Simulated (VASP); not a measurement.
## TePt (zincblende type): electric field gradients with PBE

Crystal: TePt (zincblende type).

```
CELL_PARAMETERS angstrom
0.00000 3.01563 3.01563
3.01563 0.00000 3.01563
3.01563 3.01563 0.00000
ATOMIC_POSITIONS crystal
Pt 0.00000 0.00000 0.00000
Te 0.25000 0.25000 0.25000
```

```
Program                : VASP 6.6.1
Task                   : electric field gradients
Functional             : PBE
Potentials or basis    : VASP PAW PBE potentials, release 64 (Pt, Te)
Cutoff                 : 400 eV
k mesh                 : 9 × 9 × 9
Occupations            : fermi-dirac, width 0.05 eV
Spin                   : no spin polarisation
Dipole correction      : no
Further INCAR settings : ALGO = Normal; EDIFF = 1e-08; NBANDS = 15
```

The pressure is -0.2 GPa and the band gap on the k mesh is zero (bands 8 and 9 overlap by 3.70 eV). The largest electric field gradient by atom is under 0.05 V/Å² on every atom.

Levels at points of the mesh, in eV from the Fermi level:
| k point | band 6 | band 7 | band 8 | band 9 | band 10 | band 11 |
| --- | --- | --- | --- | --- | --- | --- |
| (0.00, 0.00, 0.00) | -2.84 | 1.70 | 2.52 | 2.52 | 2.52 | 5.59 |

It took 21 s on 1 thread of Intel Xeon 8481C, on a shared host, peak memory 0.17 GiB.

Caveat: spin-orbit coupling is left out, which moves the levels of the heavy elements.
